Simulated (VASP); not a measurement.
# SrHgBr3 (Pm-3m) in VASP: single point with PBE

Aim: the single point of SrHgBr3 with PBE.

Everything below comes from runs of VASP 6.6.1. Logs are shortened: lines on timing, memory, paths and dates and some standing lists are left out, and cuts for length are marked.

### 1 The cell of the first run

The structure is cubic, space group Pm-3m (No. 221). Conventional cell: a = 5.716 Å, b = 5.716 Å, c = 5.716 Å, α = 90.00°, β = 90.00°, γ = 90.00°. Sr (site symmetry m-3m) has 12 Br at 4.04 Å and 8 Hg at 4.95 Å within 5.3 Å. Hg (site symmetry m-3m) has 6 Br at 2.86 Å within 3.8 Å. Br (site symmetry 4/mmm) has 2 Hg at 2.86 Å within 3.8 Å.

### 2 Single point, PBE

The input, POSCAR:

```
SrHgBr3
1.0
    5.7161580000      0.0000000000      0.0000000000
    0.0000000000      5.7161580000      0.0000000000
    0.0000000000      0.0000000000      5.7161580000
Sr Hg Br
1 1 3
Direct
    0.0000000000      0.0000000000      0.0000000000
    0.5000000000      0.5000000000      0.5000000000
    0.0000000000      0.5000000000      0.5000000000
    0.5000000000      0.0000000000      0.5000000000
    0.5000000000      0.5000000000      0.0000000000
```

The input, INCAR.step1:

```
  ALGO = Normal
  EDIFF = 1E-6
  ENCUT = 400
  GGA = PE
  GGA_COMPAT = F
  ISIF = 2
  ISMEAR = -1
  LASPH = T
  LCHARG = T
  LORBIT = 11
  LREAL = F
  LWAVE = F
  NBANDS = 30
  NEDOS = 2001
  NELM = 120
  PREC = Accurate
  SIGMA = 0.1
```

The input, KPOINTS.step1:

```
k-points
0
Gamma
  6 6 6
```

The input, INCAR.step2:

```
  ALGO = Normal
  EDIFF = 1E-6
  ENCUT = 400
  GGA = PE
  GGA_COMPAT = F
  ICHARG = 11
  ISIF = 2
  ISMEAR = -5
  LASPH = T
  LCHARG = F
  LORBIT = 11
  LREAL = F
  LWAVE = F
  NEDOS = 2001
  NELM = 120
  PREC = Accurate
  SIGMA = 0.1
```

The input, KPOINTS.step2:

```
k-points
0
Gamma
  9 9 9
```

Potentials or basis: VASP PAW PBE potentials, release 64 (Sr_sv, Hg, Br).

Run with:

```
> cat potpaw_PBE.64/Sr_sv/POTCAR potpaw_PBE.64/Hg/POTCAR potpaw_PBE.64/Br/POTCAR > POTCAR
> cp INCAR.step1 INCAR
> cp KPOINTS.step1 KPOINTS
> mpirun -np 1 vasp_std > vasp.out
> cp INCAR.step2 INCAR
> cp KPOINTS.step2 KPOINTS
> mpirun -np 1 vasp_std > vasp.out
```

OUTCAR:

```text
EDIFF = 1E-6
   ENCUT = 400
   GGA = PE
   ICHARG = 11
   ISIF = 2
   ISMEAR = -5
   LASPH = T
   LORBIT = 11
   LREAL = F
   NELM = 120
   PREC = Accurate

 ion  position               nearest neighbor table
   1  0.000  0.000  0.000-
   2  0.500  0.500  0.500-   3 2.86   4 2.86   5 2.86   5 2.86   4 2.86   3 2.86
   3  0.000  0.500  0.500-   2 2.86   2 2.86
   4  0.500  0.000  0.500-   2 2.86   2 2.86
   5  0.500  0.500  0.000-   2 2.86   2 2.86

  LATTYP: Found a simple cubic cell.
 ALAT       =     5.7161580000

  Lattice vectors:

 A1 = (   5.7161580000,   0.0000000000,   0.0000000000)
 A2 = (   0.0000000000,   5.7161580000,   0.0000000000)
 A3 = (   0.0000000000,   0.0000000000,   5.7161580000)

Analysis of symmetry for initial positions (statically):
=====================================================================
 Subroutine PRICEL returns:
 Original cell was already a primitive cell.

 Routine SETGRP: Setting up the symmetry group for a
 simple cubic supercell.

 Subroutine GETGRP returns: Found 48 space group operations
 (whereof 48 operations were pure point group operations)
 out of a pool of 48 trial point group operations.

The static configuration has the point symmetry O_h .

Analysis of symmetry for dynamics (positions and initial velocities):
=====================================================================
 Subroutine PRICEL returns:
 Original cell was already a primitive cell.

 Routine SETGRP: Setting up the symmetry group for a
 simple cubic supercell.

 Subroutine GETGRP returns: Found 48 space group operations
 (whereof 48 operations were pure point group operations)
 out of a pool of 48 trial point group operations.

The dynamic configuration has the point symmetry O_h .

 Subroutine INISYM returns: Found 48 space group operations
 (whereof 48 operations are pure point group operations),
 and found     1 'primitive' translations

----------------------------------------------------------------------------------------

                                     Primitive cell

  volume of cell :     186.7724

  direct lattice vectors                    reciprocal lattice vectors
     5.716158000  0.000000000  0.000000000     0.174942680  0.000000000  0.000000000
     0.000000000  5.716158000  0.000000000     0.000000000  0.174942680  0.000000000
     0.000000000  0.000000000  5.716158000     0.000000000  0.000000000  0.174942680

  length of vectors
     5.716158000  5.716158000  5.716158000     0.174942680  0.174942680  0.174942680

  position of ions in fractional coordinates (direct lattice)
     0.000000000  0.000000000  0.000000000
     0.500000000  0.500000000  0.500000000
     0.000000000  0.500000000  0.500000000
     0.500000000  0.000000000  0.500000000
     0.500000000  0.500000000  0.000000000

  ion indices of the primitive-cell ions
   primitive index   ion index
                 1           1
                 2           2
                 3           3
                 4           4
                 5           5

----------------------------------------------------------------------------------------

 KPOINTS: k-points

Automatic generation of k-mesh.
 Grid dimensions read from file:
 generate k-points for:    9    9    9

 Generating k-lattice:

  Cartesian coordinates                     Fractional coordinates (reciprocal lattice)
     0.019438076  0.000000000  0.000000000     0.111111111  0.000000000  0.000000000
     0.000000000  0.019438076  0.000000000     0.000000000  0.111111111  0.000000000
     0.000000000  0.000000000  0.019438076     0.000000000  0.000000000  0.111111111

  Length of vectors
     0.019438076  0.019438076  0.019438076

  Shift w.r.t. Gamma in fractional coordinates (k-lattice)
     0.000000000  0.000000000  0.000000000

 TETIRR: Found    353 inequivalent tetrahedra from     4374

 Subroutine IBZKPT returns following result:
 ===========================================

 Found     35 irreducible k-points:

 Following reciprocal coordinates:
            Coordinates               Weight
  0.000000  0.000000  0.000000      1.000000
  0.111111  0.000000  0.000000      6.000000
  0.222222  0.000000  0.000000      6.000000
  0.333333  0.000000  0.000000      6.000000
  0.444444  0.000000  0.000000      6.000000
  0.111111  0.111111  0.000000     12.000000
[... 16 lines left out ...]
  0.333333  0.333333  0.111111     24.000000
  0.444444  0.333333  0.111111     48.000000
 [... further k-points ...]
   k-points           NKPTS =     35   k-points in BZ     NKDIM =     35   number of bands    NBANDS=     25
   number of dos      NEDOS =   2001   number of ions     NIONS =      5
   total plane-waves  NPLWV =  64000
   dimension x,y,z NGX =    40 NGY =   40 NGZ =   40
   dimension x,y,z NGXF=    80 NGYF=   80 NGZF=   80
   ions per type =               1   1   3
   NGX,Y,Z   is equivalent  to a cutoff of  11.63, 11.63, 11.63 a.u.
   NGXF,Y,Z  is equivalent  to a cutoff of  23.27, 23.27, 23.27 a.u.
 SYSTEM =  unknown system
   PREC   = accura    normal or accurate (medium, high low for compatibility)
   ISTART =      0    job   : 0-new  1-cont  2-samecut
   ICHARG =     11    charge: 1-file 2-atom 10-const
   ISPIN  =      1    spin polarized calculation?
   LNONCOLLINEAR =      F non collinear calculations
   LSORBIT =      F    spin-orbit coupling
   LASPH  =      T    aspherical Exc in radial PAW
   ENCUT  =  400.0 eV  29.40 Ry    5.42 a.u.   9.32  9.32  9.32*2*pi/ulx,y,z
   NELM   =    120;   NELMIN=  2; NELMDL=  0     # of ELM steps
   EDIFF  = 0.1E-05   stopping-criterion for ELM
   LREAL  =      F    real-space projection
   EDIFFG = 0.1E-04   stopping-criterion for IOM
   NSW    =      0    number of steps for IOM
   IBRION =     -1    ionic relax: 0-MD 1-quasi-New 2-CG
   NFREE  =      0    steps in history (QN), initial steepest desc. (CG)
   ISIF   =      2    stress and relaxation
   ISYM   =      2    0-nonsym 1-usesym 2-fastsym
   POTIM  = 0.5000    time-step for ionic-motion
   TEBEG  =    0.0;   TEEND  =   0.0 temperature during run
   PSTRESS=    0.0 pullay stress
   NELECT =      43.0000    total number of electrons
   NUPDOWN=      -1.0000    fix difference up-down
   EMIN   =  10.00;   EMAX   =-10.00  energy-range for DOS
   EFERMI =   0.00;   METHOD = LEGACY
   ISMEAR =    -5;   SIGMA  =   0.10  broadening in eV -4-tet -1-fermi 0-gaus
   EFERMI_NEDOS =   21; number of points for ismear=-14 and -15
   IALGO  =     38    algorithm
   IMIX   =      4    mixing-type and parameters
     AMIX     =   0.40;   BMIX     =  1.00
     AMIX_MAG =   1.60;   BMIX_MAG =  1.00
  volume/ion in A,a.u.               =      37.35       252.08
  Fermi-wavevector in a.u.,A,eV,Ry     =   1.003368  1.896090 13.697619  1.006747
  Thomas-Fermi vector in A             =   2.135915
   LORBIT       =     11    0 simple, 1 ext, 2 COOP (PROOUT), +10 PAW based schemes
   GGA     = PE    functional components
   LHFCALC =     F    Hartree Fock is set to
   AEXX    =    0.0000 exact exchange contribution
   IVDW    =     0    specifies the selected vdW correction
   LEPSILON=     F    determine dielectric tensor
   LRPA    =     F    only Hartree local field effects (RPA)
 non-spin polarized calculation
 Fermi weights with tetrahedron method with Bloechl corrections
  energy-cutoff  :      400.00
  volume of cell :      186.77
 maximum number of plane-waves:      3422
 NGX is ok and might be reduce to    40

 number of electron      42.9999983 magnetization

 Free energy of the ion-electron system (eV)
  ---------------------------------------------------
  ext. energy  EPLUGINS =         0.00000000
  ---------------------------------------------------
  free energy    TOTEN  =       -11.15812573 eV

  energy without entropy =      -11.15812573  energy(sigma->0) =      -11.15812573

 E-fermi :   2.5388     XC(G=0):  -7.8212

 val. band max:        2.4957621212   @ k =   0.4444   0.0000   0.0000
 cond. band min:       2.5596991801   @ k =   0.4444   0.1111   0.0000
 fundamental gap:      0.0639370589
 Fermi energy:         2.5387775830

 k-point     1 :       0.0000    0.0000    0.0000
  band No.  band energies     occupation
      1     -36.6473      2.00000
      2     -18.5029      2.00000
      3     -18.5029      2.00000
      4     -18.5029      2.00000
      5     -13.6855      2.00000
      6     -13.2856      2.00000
[... 17 lines left out ...]
     24       3.1760      0.00000
     25       3.1760      0.00000

 k-point     2 :       0.1111    0.0000    0.0000
  band No.  band energies     occupation
      1     -36.6473      2.00000
      2     -18.5033      2.00000
      3     -18.5029      2.00000
      4     -18.5029      2.00000
      5     -13.6727      2.00000
      6     -13.2910      2.00000
[... 17 lines left out ...]
     24       3.2320      0.00000
     25       3.2584      0.00000

 k-point     3 :       0.2222    0.0000    0.0000
  band No.  band energies     occupation
      1     -36.6473      2.00000
      2     -18.5043      2.00000
      3     -18.5028      2.00000
      4     -18.5028      2.00000
      5     -13.6380      2.00000
      6     -13.3069      2.00000
[... 552 lines left out ...]
 k-point    23 :       0.3333    0.3333    0.1111
  band No.  band energies     occupation
      1     -36.6472      2.00000
      2     -18.5050      2.00000
      3     -18.5048      2.00000
      4     -18.5028      2.00000
      5     -13.4969      2.00000
      6     -13.3333      2.00000
[... 17 lines left out ...]
     24       3.8540      0.00000
     25       3.9722      0.00000

 k-point    24 :       0.4444    0.3333    0.1111
  band No.  band energies     occupation
      1     -36.6472      2.00000
      2     -18.5056      2.00000
      3     -18.5048      2.00000
      4     -18.5028      2.00000
      5     -13.4624      2.00000
      6     -13.3474      2.00000
[... 17 lines left out ...]
     24       3.9164      0.00000
     25       4.1275      0.00000

 [... further k-points ...]
[... 5 lines left out ...]
  --------------------------------------------------------------------------------------
  -------------------------------------------------------------------------------------
  Total       -0.2308937     -0.2308937     -0.2308937     -0.0000000      0.0000000     -0.0000000
  in kB       -1.9806602     -1.9806602     -1.9806602     -0.0000000      0.0000000     -0.0000000
  external PRESSURE =      -1.9806602 kB  Pullay stress =       0.0000000 kB

 VOLUME and BASIS-vectors are now :
 -----------------------------------------------------------------------------
  energy-cutoff  :      400.00
  volume of cell :      186.77
      direct lattice vectors                 reciprocal lattice vectors
     5.716158000  0.000000000  0.000000000     0.174942680  0.000000000  0.000000000
     0.000000000  5.716158000  0.000000000     0.000000000  0.174942680  0.000000000
     0.000000000  0.000000000  5.716158000     0.000000000  0.000000000  0.174942680

 POSITION                                       TOTAL-FORCE (eV/Angst)
 -----------------------------------------------------------------------------------
      0.00000      0.00000      0.00000         0.000000      0.000000      0.000000
      2.85808      2.85808      2.85808         0.000000      0.000000      0.000000
      0.00000      2.85808      2.85808         0.000000      0.000000      0.000000
      2.85808      0.00000      2.85808         0.000000      0.000000      0.000000
      2.85808      2.85808      0.00000         0.000000      0.000000      0.000000
 -----------------------------------------------------------------------------------
    total drift:                                0.000000      0.000000     -0.000000

  FREE ENERGIE OF THE ION-ELECTRON SYSTEM (eV)
  ---------------------------------------------------
  free  energy   TOTEN  =       -11.1581257277 eV

  energy  without entropy=      -11.1581257277  energy(sigma->0) =      -11.15812573

 total charge

# of ion       s       p       d       tot
------------------------------------------
    1        1.997   5.712   0.043   7.752
    2        0.804   0.248   9.411  10.462
    3        1.621   3.200   0.015   4.836
    4        1.621   3.200   0.015   4.836
    5        1.621   3.200   0.015   4.836
--------------------------------------------------
tot          7.663  15.559   9.500  32.722
```

Wall time 3 min (1 thread of Intel Xeon 8481C, shared host); peak memory 0.3 GiB.

Results:

- Valence electrons inside the program's atomic spheres: Sr 7.75; Hg 10.46; Br 4.84

Levels at points of the mesh, in eV from the Fermi level:
| k point | band 18 | band 19 | band 20 | band 21 | band 22 | band 23 | band 24 | band 25 |
| --- | --- | --- | --- | --- | --- | --- | --- | --- |
| (0.00, 0.00, 0.00) | -3.74 | -3.48 | -3.48 | -3.48 | -3.04 | -0.77 | 0.64 | 0.64 |

Caveat: spin-orbit coupling is left out, which moves the levels of the heavy elements; an odd number of electrons without spin polarisation forces a metal; a magnetic or distorted state may lie lower.
